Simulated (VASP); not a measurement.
# SiS2 (Ibam) in VASP: single point with AM05

Aim: the single point of SiS2 with AM05.

Everything below comes from runs of VASP 6.6.1. Logs are shortened: lines on timing, memory, paths and dates and some standing lists are left out, and cuts for length are marked.

## 1. The cell of the first run

It takes space group Ibam (No. 72, orthorhombic). Conventional cell: a = 5.564 Å, b = 9.545 Å, c = 5.552 Å, α = 90.00°, β = 90.00°, γ = 90.00°. Within 2.8 Å of S (site symmetry m) lie 2 Si at 2.13 Å. Si (site symmetry 222) has 4 S at 2.13 Å and 2 Si at 2.78 Å within 2.8 Å.

## 2. Single point, AM05

The input, INCAR:

```
SYSTEM = SiS2
  GGA = AM
  ISMEAR = 0
  SIGMA = 0.03
  LWAVE = .False.
  LCHARG = .False.
  ISIF = 2
  PREC = Accurate
  LASPH = .True.
  LREAL = .False.
  ALGO = Normal
  EDIFF = 1E-6
  NELM = 120
  GGA_COMPAT = .False.
  ENCUT = 400
  EFERMI = MIDGAP
```

The input, KPOINTS:

```
k-points
0
Gamma
  6 6 6
```

The input, POSCAR:

```
SiS2
1.0
   -2.7820000000      4.7725000000      2.7760000000
    2.7820000000     -4.7725000000      2.7760000000
    2.7820000000      4.7725000000     -2.7760000000
S Si
4 2
Direct
    0.3818000000      0.7088000000      0.0906000000
    0.6182000000      0.2912000000      0.9094000000
    0.8818000000      0.7912000000      0.6730000000
    0.1182000000      0.2088000000      0.3270000000
    0.2500000000      0.2500000000      0.0000000000
    0.7500000000      0.7500000000      0.0000000000
```

Potentials or basis: VASP PAW PBE potentials, release 64 (S, Si).

On the command line:

```console
cat potpaw_PBE.64/S/POTCAR potpaw_PBE.64/Si/POTCAR > POTCAR
mpirun -np 1 vasp_std > vasp.out
```

OUTCAR:

```text
SYSTEM = SiS2
   GGA = AM
   ISMEAR = 0
   ISIF = 2
   PREC = Accurate
   LASPH = .True.
   LREAL = .False.
   EDIFF = 1E-6
   NELM = 120
   ENCUT = 400
   EFERMI = MIDGAP

 Found     46 irreducible k-points:

 Following reciprocal coordinates:
            Coordinates               Weight
  0.000000  0.000000  0.000000      1.000000
  0.166667  0.000000  0.000000      4.000000
  0.333333 -0.000000  0.000000      4.000000
  0.500000 -0.000000  0.000000      2.000000
 -0.000000  0.166667  0.000000      4.000000
  0.166667  0.166667  0.000000      8.000000
   k-points           NKPTS =     46   k-points in BZ     NKDIM =     46   number of bands    NBANDS=     20
   number of dos      NEDOS =    301   number of ions     NIONS =      6
   total plane-waves  NPLWV =  64000
   dimension x,y,z NGX =    40 NGY =   40 NGZ =   40
   dimension x,y,z NGXF=    80 NGYF=   80 NGZF=   80
   ions per type =               4   2
   NGX,Y,Z   is equivalent  to a cutoff of  10.76, 10.76, 10.76 a.u.
   NGXF,Y,Z  is equivalent  to a cutoff of  21.51, 21.51, 21.51 a.u.
 SYSTEM =  SiS2
   PREC   = accura    normal or accurate (medium, high low for compatibility)
   ISTART =      0    job   : 0-new  1-cont  2-samecut
   ICHARG =      2    charge: 1-file 2-atom 10-const
   ISPIN  =      1    spin polarized calculation?
   LNONCOLLINEAR =      F non collinear calculations
   LSORBIT =      F    spin-orbit coupling
   LASPH  =      T    aspherical Exc in radial PAW
   ENCUT  =  400.0 eV  29.40 Ry    5.42 a.u.  10.08 10.08 10.08*2*pi/ulx,y,z
   NELM   =    120;   NELMIN=  2; NELMDL= -5     # of ELM steps
   EDIFF  = 0.1E-05   stopping-criterion for ELM
   LREAL  =      F    real-space projection
   EDIFFG = 0.1E-04   stopping-criterion for IOM
   NSW    =      0    number of steps for IOM
   IBRION =     -1    ionic relax: 0-MD 1-quasi-New 2-CG
   NFREE  =      0    steps in history (QN), initial steepest desc. (CG)
   ISIF   =      2    stress and relaxation
   ISYM   =      2    0-nonsym 1-usesym 2-fastsym
   POTIM  = 0.5000    time-step for ionic-motion
   TEBEG  =    0.0;   TEEND  =   0.0 temperature during run

   SCALEE = 1.0000    scale energy and forces
   PSTRESS=    0.0 pullay stress
   NELECT =      32.0000    total number of electrons
   NUPDOWN=      -1.0000    fix difference up-down
   EMIN   =  10.00;   EMAX   =-10.00  energy-range for DOS
   EFERMI =   0.00;   METHOD = MIDGAP
   ISMEAR =     0;   SIGMA  =   0.03  broadening in eV -4-tet -1-fermi 0-gaus
   EFERMI_NEDOS =   21; number of points for ismear=-14 and -15
   IALGO  =     38    algorithm
   IMIX   =      4    mixing-type and parameters
     AMIX     =   0.40;   BMIX     =  1.00
     AMIX_MAG =   1.60;   BMIX_MAG =  1.00
  volume/ion in A,a.u.               =      24.57       165.82
  Fermi-wavevector in a.u.,A,eV,Ry     =   0.983854  1.859214 13.170013  0.967969
  Thomas-Fermi vector in A             =   2.115043
   LORBIT       =      0    0 simple, 1 ext, 2 COOP (PROOUT), +10 PAW based schemes
   GGA     = AM    functional components
   LHFCALC =     F    Hartree Fock is set to
   AEXX    =    0.0000 exact exchange contribution
   IVDW    =     0    specifies the selected vdW correction
   LEPSILON=     F    determine dielectric tensor
   LRPA    =     F    only Hartree local field effects (RPA)

   CSHIFT  =0.1000    complex shift for real part using Kramers Kronig

   OMEGAMAX=  -1.0    maximum frequency
 non-spin polarized calculation
 Gauss-broadening in eV      SIGMA  =   0.03
  energy-cutoff  :      400.00
  volume of cell :      147.43
 maximum number of plane-waves:      2706
   NGX = 21   NGY = 21   NGZ = 21

 number of electron      31.9999999 magnetization

 Free energy of the ion-electron system (eV)
  ---------------------------------------------------
  ext. energy  EPLUGINS =         0.00000000
  ---------------------------------------------------
  free energy    TOTEN  =       -32.06857418 eV

  energy without entropy =      -32.06857418  energy(sigma->0) =      -32.06857418

 E-fermi :   3.6032     XC(G=0):  -8.2556

 val. band max:        2.1797810946   @ k =  -0.3333   0.3333   0.1667
 cond. band min:       5.0265391508   @ k =   0.5000   0.5000   0.5000
 fundamental gap:      2.8467580562
 Fermi energy:         3.6031601227

 k-point     1 :       0.0000    0.0000    0.0000
  band No.  band energies     occupation
      1     -12.4267      2.00000
      2     -10.2999      2.00000
      3      -9.7192      2.00000
      4      -9.5680      2.00000
      5      -5.3936      2.00000
      6      -3.7665      2.00000
[... 12 lines left out ...]
     19       6.1947      0.00000
     20       7.7071      0.00000

 k-point     2 :       0.1667    0.0000    0.0000
  band No.  band energies     occupation
      1     -12.3206      2.00000
      2     -10.5052      2.00000
      3      -9.7284      2.00000
      4      -9.5980      2.00000
      5      -5.1442      2.00000
      6      -3.7130      2.00000
[... 12 lines left out ...]
     19       6.6403      0.00000
     20       7.4356      0.00000

 k-point     3 :       0.3333   -0.0000    0.0000
  band No.  band energies     occupation
      1     -12.0137      2.00000
      2     -10.9922      2.00000
      3      -9.7391      2.00000
      4      -9.6641      2.00000
      5      -4.5369      2.00000
      6      -3.6813      2.00000
[... 12 lines left out ...]
     19       6.5974      0.00000
     20       7.1595      0.00000

 k-point     4 :       0.5000   -0.0000    0.0000
  band No.  band energies     occupation
      1     -11.5443      2.00000
      2     -11.5443      2.00000
      3      -9.7204      2.00000
      4      -9.7204      2.00000
      5      -3.9292      2.00000
      6      -3.9292      2.00000
[... 12 lines left out ...]
     19       7.0885      0.00000
     20       7.0885      0.00000

 k-point     5 :      -0.0000    0.1667    0.0000
  band No.  band energies     occupation
      1     -12.3079      2.00000
      2     -10.5010      2.00000
      3      -9.7563      2.00000
      4      -9.5992      2.00000
      5      -5.1401      2.00000
      6      -3.6913      2.00000
[... 12 lines left out ...]
     19       6.6580      0.00000
     20       7.4048      0.00000

 k-point     6 :       0.1667    0.1667    0.0000
  band No.  band energies     occupation
      1     -12.0199      2.00000
      2     -10.9695      2.00000
      3      -9.7719      2.00000
      4      -9.6382      2.00000
      5      -4.5690      2.00000
      6      -3.6948      2.00000
[... 12 lines left out ...]
     19       6.6060      0.00000
     20       7.1216      0.00000

 [... further k-points ...]

------------------------ aborting loop because EDIFF is reached ----------------------------------------

  FORCE on cell =-STRESS in cart. coord.  units (eV):
  Direction    XX          YY          ZZ          XY          YZ          ZX
  --------------------------------------------------------------------------------------
  -------------------------------------------------------------------------------------
  Total        1.4129275      1.3825128      0.2342713     -0.0000000      0.0000000      0.0000000
  in kB       15.3549339     15.0244036      2.5459344     -0.0000000      0.0000000      0.0000000
  external PRESSURE =      10.9750906 kB  Pullay stress =       0.0000000 kB

 VOLUME and BASIS-vectors are now :
 -----------------------------------------------------------------------------
  energy-cutoff  :      400.00
  volume of cell :      147.43
      direct lattice vectors                 reciprocal lattice vectors
    -2.782000000  4.772500000  2.776000000     0.000000000  0.104766894  0.180115274
     2.782000000 -4.772500000  2.776000000     0.179726815  0.000000000  0.180115274
     2.782000000  4.772500000 -2.776000000     0.179726815  0.104766894  0.000000000

 POSITION                                       TOTAL-FORCE (eV/Angst)
 -----------------------------------------------------------------------------------
      1.16176     -1.12822      2.77600         0.053864     -0.049157     -0.000000
      1.62024      5.90072      0.00000        -0.053864      0.049157     -0.000000
      1.62024      3.64428      2.77600        -0.053864     -0.049157     -0.000000
      1.16176      1.12822      0.00000         0.053864      0.049157      0.000000
      0.00000      0.00000      1.38800         0.000000     -0.000000     -0.000000
      0.00000      0.00000      4.16400        -0.000000      0.000000     -0.000000
 -----------------------------------------------------------------------------------
    total drift:                                0.000000      0.000000     -0.000000

  FREE ENERGIE OF THE ION-ELECTRON SYSTEM (eV)
  ---------------------------------------------------
  free  energy   TOTEN  =       -32.0685741771 eV

  energy  without entropy=      -32.0685741771  energy(sigma->0) =      -32.06857418
```

OSZICAR:

```text
N       E                     dE             d eps       ncg     rms          rms(c)
DAV:   1     0.149128241362E+03    0.14913E+03   -0.11494E+04  1840   0.109E+03
DAV:   2    -0.208996853492E+02   -0.17003E+03   -0.16313E+03  2628   0.207E+02
DAV:   3    -0.327917292307E+02   -0.11892E+02   -0.11809E+02  2216   0.622E+01
DAV:   4    -0.330923119960E+02   -0.30058E+00   -0.29948E+00  2424   0.112E+01
DAV:   5    -0.331004801343E+02   -0.81681E-02   -0.81643E-02  2224   0.176E+00    0.183E+01
DAV:   6    -0.322115655468E+02    0.88891E+00   -0.14185E+00  2188   0.593E+00    0.104E+01
DAV:   7    -0.320707891425E+02    0.14078E+00   -0.11200E+00  2044   0.527E+00    0.274E+00
DAV:   8    -0.320682145908E+02    0.25746E-02   -0.12158E-01  2156   0.205E+00    0.922E-01
DAV:   9    -0.320683172364E+02   -0.10265E-03   -0.40044E-03  2168   0.398E-01    0.478E-01
DAV:  10    -0.320685597989E+02   -0.24256E-03   -0.27717E-03  2360   0.301E-01    0.121E-01
DAV:  11    -0.320685405896E+02    0.19209E-04   -0.19308E-04  2180   0.936E-02    0.811E-02
DAV:  12    -0.320685464025E+02   -0.58129E-05   -0.18327E-05  2212   0.247E-02    0.293E-02
DAV:  13    -0.320685747078E+02   -0.28305E-04   -0.34266E-05  2076   0.381E-02    0.509E-02
DAV:  14    -0.320685741771E+02    0.53062E-06   -0.57726E-06  2192   0.149E-02
   1 F= -.32068574E+02 E0= -.32068574E+02  d E =0.000000E+00
```

Wall time 46 s (1 thread of Intel Xeon 6975P-C (Granite Rapids), shared host); peak memory 0.26 GiB.

What came out:

```
Free energy            : -32.0686 eV
Pressure               : 1.1 GPa
Largest force          : 0.073 eV/Å
Band gap on the k mesh : 2.85 eV (least direct gap 3.10 eV)
```

Forces on the atoms (eV/Å):
```
S    0.054 -0.049  0.000
S   -0.054  0.049  0.000
S   -0.054 -0.049  0.000
S    0.054  0.049  0.000
Si   0.000  0.000  0.000
Si   0.000  0.000  0.000
```

Stress tensor (GPa, compression positive):
```
1.54 0.00 0.00
0.00 1.50 0.00
0.00 0.00 0.25
```

Caveat: the PAW data sets were made with another functional, which shifts forces and pressure a little.
